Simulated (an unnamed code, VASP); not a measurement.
# SbS2: VASP beside the unnamed code

```
Sb S
1.0
     5.09767   -2.66456    0.00000
     5.09767    2.66456    0.00000
     0.00000    0.00000    5.17866
Sb S
2 4
Direct
  0.70665 0.29335 0.75000
  0.29335 0.70665 0.25000
  0.84779 0.41827 0.25000
  0.58173 0.15221 0.25000
  0.41827 0.84779 0.75000
  0.15221 0.58173 0.75000
```

Alike in both runs: task relaxation of cell and atoms; functional PBE; k mesh 8 × 8 × 8; occupations gaussian, width 0.1 eV; no spin polarisation.

```csv
,VASP,unnamed code
version,VASP 6.6.1,unnamed code
potentials or method,"VASP PAW PBE potentials, release 64 (Sb, S)","scalar-relativistic, plane waves, PAW"
plane-wave cutoff (eV),600,420
valence electrons in the cell,34,54
```

The unnamed code gave:

- gap on the k mesh at the Fermi level, each at its own relaxed structure (eV): none
- relaxed volume (Å³/atom): 23.45
- relaxed length of the cell vector where the two differ most in proportion (Å): 5.179

**Question.** What did VASP give for the same quantities?

**Answer.** gap on the k mesh at the Fermi level, each at its own relaxed structure (eV): none; relaxed volume (Å³/atom): 23.38; relaxed length of the cell vector where the two differ most in proportion (Å): 5.172.

A gap of «none» marks a metal or a gap that the smearing closes. VASP's potentials hold 34 valence electrons a cell and the unnamed code's 54, so a difference there can come from the potentials and not from the codes.

Spin-orbit coupling is off throughout.

How long it took:

|  | VASP | unnamed code |
| --- | --- | --- |
| wall time | not given | 50 s |
| run on | 1 core | 1 thread |
| processor | Intel Xeon 6975P-C (Granite Rapids) | Intel Xeon Platinum 8488C (Sapphire Rapids) |
| launch command | `mpirun -np 1 vasp_std > vasp.out` | `dft run input.yaml --threads 1 --pin off --max-ram 2560MiB --backend cpu --events-out ev --progress --plain --runs-dir out` |

Each run was timed once on a host shared with other jobs, which can slow it. The unnamed code's time covers its whole relaxation, of 2 steps. The unnamed code was a development build. These times show the scale of the cost.
